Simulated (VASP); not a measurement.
# Ti (Pm-3m) in VASP: single point with PBEsol

Aim: the single point of Ti with PBEsol.

All numbers are computed with VASP 6.6.1; they aren't measurements. Logs are shortened: lines on timing, memory, paths and dates and some standing lists are left out, and cuts for length are marked.

**1. The cell of the first run**

The structure is cubic, space group Pm-3m (No. 221). Conventional cell: a = 3.192 Å, b = 3.192 Å, c = 3.192 Å, α = 90.00°, β = 90.00°, γ = 90.00°. Ti (site symmetry m-3m) has 6 Ti at 3.19 Å within 4.2 Å.

This isn't the form of Ti at room conditions, which is hcp.

**2. Single point, PBEsol**

INCAR

```
SYSTEM = Ti
PREC = Accurate ; ENCUT = 500
EDIFF = 1E-6 ; ISMEAR = -1
SIGMA = 0.1 ; LREAL = .FALSE.
LASPH = .TRUE. ; NELM = 120
ALGO = Normal ; ISIF = 2
LWAVE = .FALSE. ; LCHARG = .FALSE.
GGA = PS ; NBANDS = 12
GGA_COMPAT = .FALSE.
```

KPOINTS

```
Automatic mesh
0
G
  7 7 7
  0 0 0
```

POSCAR

```
Ti
1.0
    3.1920000000      0.0000000000      0.0000000000
    0.0000000000      3.1920000000      0.0000000000
    0.0000000000      0.0000000000      3.1920000000
Ti
1
Direct
    0.5000000000      0.5000000000      0.5000000000
```

Potentials or basis: VASP PAW PBE potentials, release 64 (Ti_sv).

Launch:

```
> cat potpaw_PBE.64/Ti_sv/POTCAR > POTCAR
> mpirun -np 1 vasp_std > vasp.out
```

OUTCAR:

```text
SYSTEM = Ti
   PREC = Accurate
   ENCUT = 500
   EDIFF = 1E-6
   ISMEAR = -1
   LREAL = .FALSE.
   LASPH = .TRUE.
   NELM = 120
   ISIF = 2
   GGA = PS

 ion  position               nearest neighbor table
   1  0.500  0.500  0.500-

  LATTYP: Found a simple cubic cell.
 ALAT       =     3.1920000000

  Lattice vectors:

 A1 = (   3.1920000000,   0.0000000000,   0.0000000000)
 A2 = (   0.0000000000,   3.1920000000,   0.0000000000)
 A3 = (   0.0000000000,   0.0000000000,   3.1920000000)

Analysis of symmetry for initial positions (statically):
=====================================================================
 Subroutine PRICEL returns:
 Original cell was already a primitive cell.

 Routine SETGRP: Setting up the symmetry group for a
 simple cubic supercell.

 Subroutine GETGRP returns: Found 48 space group operations
 (whereof 48 operations were pure point group operations)
 out of a pool of 48 trial point group operations.

The static configuration has the point symmetry O_h .

Analysis of symmetry for dynamics (positions and initial velocities):
=====================================================================
 Subroutine PRICEL returns:
 Original cell was already a primitive cell.

 Routine SETGRP: Setting up the symmetry group for a
 simple cubic supercell.

 Subroutine GETGRP returns: Found 48 space group operations
 (whereof 48 operations were pure point group operations)
 out of a pool of 48 trial point group operations.

The dynamic configuration has the point symmetry O_h .

 Subroutine INISYM returns: Found 48 space group operations
 (whereof 48 operations are pure point group operations),
 and found     1 'primitive' translations

----------------------------------------------------------------------------------------

                                     Primitive cell

  volume of cell :      32.5229

  direct lattice vectors                    reciprocal lattice vectors
     3.192000000  0.000000000  0.000000000     0.313283208  0.000000000  0.000000000
     0.000000000  3.192000000  0.000000000     0.000000000  0.313283208  0.000000000
     0.000000000  0.000000000  3.192000000     0.000000000  0.000000000  0.313283208

  length of vectors
     3.192000000  3.192000000  3.192000000     0.313283208  0.313283208  0.313283208

  position of ions in fractional coordinates (direct lattice)
     0.500000000  0.500000000  0.500000000

  ion indices of the primitive-cell ions
   primitive index   ion index
                 1           1

----------------------------------------------------------------------------------------

 KPOINTS: Automatic mesh

Automatic generation of k-mesh.
 Grid dimensions read from file:
 generate k-points for:    7    7    7

 Generating k-lattice:

  Cartesian coordinates                     Fractional coordinates (reciprocal lattice)
     0.044754744  0.000000000  0.000000000     0.142857143  0.000000000  0.000000000
     0.000000000  0.044754744  0.000000000     0.000000000  0.142857143  0.000000000
     0.000000000  0.000000000  0.044754744     0.000000000  0.000000000  0.142857143

  Length of vectors
     0.044754744  0.044754744  0.044754744

  Shift w.r.t. Gamma in fractional coordinates (k-lattice)
     0.000000000  0.000000000  0.000000000

 Subroutine IBZKPT returns following result:
 ===========================================

 Found     20 irreducible k-points:

 Following reciprocal coordinates:
            Coordinates               Weight
  0.000000  0.000000  0.000000      1.000000
  0.142857  0.000000  0.000000      6.000000
  0.285714  0.000000  0.000000      6.000000
  0.428571  0.000000  0.000000      6.000000
  0.142857  0.142857  0.000000     12.000000
  0.285714  0.142857  0.000000     24.000000
[... 12 lines left out ...]
  0.428571  0.428571  0.285714     24.000000
  0.428571  0.428571  0.428571      8.000000
   k-points           NKPTS =     20   k-points in BZ     NKDIM =     20   number of bands    NBANDS=     12
   number of dos      NEDOS =    301   number of ions     NIONS =      1
   total plane-waves  NPLWV =  13824
   dimension x,y,z NGX =    24 NGY =   24 NGZ =   24
   dimension x,y,z NGXF=    48 NGYF=   48 NGZF=   48
   ions per type =               1
   NGX,Y,Z   is equivalent  to a cutoff of  12.50, 12.50, 12.50 a.u.
   NGXF,Y,Z  is equivalent  to a cutoff of  25.00, 25.00, 25.00 a.u.
 SYSTEM =  Ti
   PREC   = accura    normal or accurate (medium, high low for compatibility)
   ISTART =      0    job   : 0-new  1-cont  2-samecut
   ICHARG =      2    charge: 1-file 2-atom 10-const
   ISPIN  =      1    spin polarized calculation?
   LNONCOLLINEAR =      F non collinear calculations
   LSORBIT =      F    spin-orbit coupling
   LASPH  =      T    aspherical Exc in radial PAW
   ENCUT  =  500.0 eV  36.75 Ry    6.06 a.u.   5.82  5.82  5.82*2*pi/ulx,y,z
   NELM   =    120;   NELMIN=  2; NELMDL= -5     # of ELM steps
   EDIFF  = 0.1E-05   stopping-criterion for ELM
   LREAL  =      F    real-space projection
   EDIFFG = 0.1E-04   stopping-criterion for IOM
   NSW    =      0    number of steps for IOM
   IBRION =     -1    ionic relax: 0-MD 1-quasi-New 2-CG
   NFREE  =      0    steps in history (QN), initial steepest desc. (CG)
   ISIF   =      2    stress and relaxation
   ISYM   =      2    0-nonsym 1-usesym 2-fastsym
   POTIM  = 0.5000    time-step for ionic-motion
   TEBEG  =    0.0;   TEEND  =   0.0 temperature during run
   PSTRESS=    0.0 pullay stress
   NELECT =      12.0000    total number of electrons
   NUPDOWN=      -1.0000    fix difference up-down
   EMIN   =  10.00;   EMAX   =-10.00  energy-range for DOS
   EFERMI =   0.00;   METHOD = LEGACY
   ISMEAR =    -1;   SIGMA  =   0.10  broadening in eV -4-tet -1-fermi 0-gaus
   EFERMI_NEDOS =   21; number of points for ismear=-14 and -15
   IALGO  =     38    algorithm
   IMIX   =      4    mixing-type and parameters
     AMIX     =   0.40;   BMIX     =  1.00
     AMIX_MAG =   1.60;   BMIX_MAG =  1.00
  volume/ion in A,a.u.               =      32.52       219.48
  Fermi-wavevector in a.u.,A,eV,Ry     =   1.174192  2.218901 18.758710  1.378726
  Thomas-Fermi vector in A             =   2.310593
   LORBIT       =      0    0 simple, 1 ext, 2 COOP (PROOUT), +10 PAW based schemes
   GGA     = PS    functional components
   LHFCALC =     F    Hartree Fock is set to
   AEXX    =    0.0000 exact exchange contribution
   IVDW    =     0    specifies the selected vdW correction
   LEPSILON=     F    determine dielectric tensor
   LRPA    =     F    only Hartree local field effects (RPA)
 non-spin polarized calculation
  energy-cutoff  :      500.00
  volume of cell :       32.52
 maximum number of plane-waves:       846
 NGX is ok and might be reduce to    24
   NGX = 11   NGY = 11   NGZ = 11

 number of electron      11.9999994 magnetization

 Free energy of the ion-electron system (eV)
  ---------------------------------------------------
  ext. energy  EPLUGINS =         0.00000000
  ---------------------------------------------------
  free energy    TOTEN  =        -6.25437253 eV

  energy without entropy =       -6.12444600  energy(sigma->0) =       -6.18940926

 E-fermi :   2.8838     XC(G=0):  -8.8684

 val. band max:        2.8818412218   @ k =   0.2857   0.2857   0.1429
 cond. band min:       2.9210902211   @ k =   0.4286   0.4286   0.1429
 fundamental gap:      0.0392489993
 Fermi energy:         2.8838197840

 k-point     1 :       0.0000    0.0000    0.0000
  band No.  band energies     occupation
      1     -54.2845      2.00000
      2     -30.5320      2.00000
      3     -30.5320      2.00000
      4     -30.5320      2.00000
      5      -1.4027      2.00000
      6       2.3299      1.99217
      7       2.3299      1.99217
      8       4.7961      0.00000
      9       4.7961      0.00000
     10       4.7961      0.00000
     11      13.4049      0.00000
     12      13.4049      0.00000

 k-point     2 :       0.1429    0.0000    0.0000
  band No.  band energies     occupation
      1     -54.2822      2.00000
      2     -30.5580      2.00000
      3     -30.5299      2.00000
      4     -30.5299      2.00000
      5      -1.0764      2.00000
      6       2.3886      1.98597
      7       2.4710      1.96828
      8       4.6277      0.00000
      9       4.6277      0.00000
     10       4.8092      0.00000
     11      11.1213      0.00000
     12      13.8828      0.00000

 k-point     3 :       0.2857    0.0000    0.0000
  band No.  band energies     occupation
      1     -54.2769      2.00000
      2     -30.6160      2.00000
      3     -30.5252      2.00000
      4     -30.5252      2.00000
      5      -0.1741      2.00000
      6       2.5248      1.94629
      7       2.7492      1.58698
      8       4.2832      0.00000
      9       4.2832      0.00000
     10       4.8388      0.00000
     11       8.3378      0.00000
     12      15.1438      0.00000

 k-point     4 :       0.4286    0.0000    0.0000
  band No.  band energies     occupation
      1     -54.2727      2.00000
      2     -30.6622      2.00000
      3     -30.5214      2.00000
      4     -30.5214      2.00000
      5       0.9702      2.00000
      6       2.6389      1.84100
      7       2.7222      1.66856
      8       4.0336      0.00002
      9       4.0336      0.00002
     10       4.8627      0.00000
     11       6.5657      0.00000
     12      16.0573      0.00000

 k-point     5 :       0.1429    0.1429    0.0000
  band No.  band energies     occupation
      1     -54.2798      2.00000
      2     -30.5564      2.00000
      3     -30.5550      2.00000
      4     -30.5278      2.00000
      5      -0.7545      2.00000
      6       2.4828      1.96437
      7       2.5906      1.89887
      8       4.4367      0.00000
      9       4.6178      0.00000
     10       4.6735      0.00000
     11      11.3273      0.00000
     12      11.6599      0.00000
[... 168 lines left out ...]
      1     -54.2619      2.00000
      2     -30.6016      2.00000
      3     -30.5986      2.00000
      4     -30.5986      2.00000
      5       1.7549      1.99997
      6       3.2752      0.03913
      7       3.2752      0.03913
      8       3.9396      0.00005
      9       3.9396      0.00005
     10       4.4818      0.00000
     11      10.2710      0.00000
     12      10.2710      0.00000

 k-point    18 :       0.4286    0.2857    0.2857
  band No.  band energies     occupation
      1     -54.2578      2.00000
      2     -30.6442      2.00000
      3     -30.5960      2.00000
      4     -30.5941      2.00000
      5       2.2364      1.99692
      6       3.1063      0.19509
      7       3.1185      0.17460
      8       3.8711      0.00010
      9       4.2457      0.00000
     10       5.7226      0.00000
     11       7.8543      0.00000
     12      11.6112      0.00000

 k-point    19 :       0.4286    0.4286    0.2857
  band No.  band energies     occupation
      1     -54.2536      2.00000
      2     -30.6394      2.00000
      3     -30.6390      2.00000
      4     -30.5906      2.00000
      5       2.2864      1.99493
      6       2.9692      0.59734
      7       3.0312      0.37285
      8       4.0406      0.00002
      9       5.0161      0.00000
     10       6.7067      0.00000
     11       8.2271      0.00000
     12       9.9262      0.00000

 k-point    20 :       0.4286    0.4286    0.4286
  band No.  band energies     occupation
      1     -54.2496      2.00000
      2     -30.6348      2.00000
      3     -30.6342      2.00000
      4     -30.6342      2.00000
      5       2.4982      1.95857
      6       2.6631      1.80183
      7       2.6631      1.80183
      8       5.0638      0.00000
      9       5.0638      0.00000
     10       7.8529      0.00000
     11       9.3724      0.00000
     12       9.3724      0.00000

------------------------ aborting loop because EDIFF is reached ----------------------------------------

  FORCE on cell =-STRESS in cart. coord.  units (eV):
  Direction    XX          YY          ZZ          XY          YZ          ZX
  --------------------------------------------------------------------------------------
  -------------------------------------------------------------------------------------
  Total       -3.4440245     -3.4440245     -3.4440245      0.0000000     -0.0000000      0.0000000
  in kB     -169.6634018   -169.6634018   -169.6634018      0.0000000     -0.0000000      0.0000000
  external PRESSURE =    -169.6634018 kB  Pullay stress =       0.0000000 kB

 VOLUME and BASIS-vectors are now :
 -----------------------------------------------------------------------------
  energy-cutoff  :      500.00
  volume of cell :       32.52
      direct lattice vectors                 reciprocal lattice vectors
     3.192000000  0.000000000  0.000000000     0.313283208  0.000000000  0.000000000
     0.000000000  3.192000000  0.000000000     0.000000000  0.313283208  0.000000000
     0.000000000  0.000000000  3.192000000     0.000000000  0.000000000  0.313283208

 POSITION                                       TOTAL-FORCE (eV/Angst)
 -----------------------------------------------------------------------------------
      1.59600      1.59600      1.59600         0.000000      0.000000      0.000000
 -----------------------------------------------------------------------------------
    total drift:                                0.000000     -0.000000     -0.000000

  FREE ENERGIE OF THE ION-ELECTRON SYSTEM (eV)
  ---------------------------------------------------
  free  energy   TOTEN  =        -6.2543725269 eV

  energy  without entropy=       -6.1244459954  energy(sigma->0) =       -6.18940926
```

Wall time 3.6 s (1 thread of Intel Xeon 6975P-C (Granite Rapids), shared host); peak memory 0.13 GiB.

Results:

```yaml
Free_energy: -6.2544 eV
Pressure: -17.0 GPa
Band_gap_on_the_k_mesh: zero (bands 6 and 7 overlap by 0.95 eV)
```

Caveat: the cell stands under tension; the PAW data sets were made with another functional, which shifts forces and pressure a little.

The gap in the log of VASP goes by the Fermi energy; the results here count the filled bands.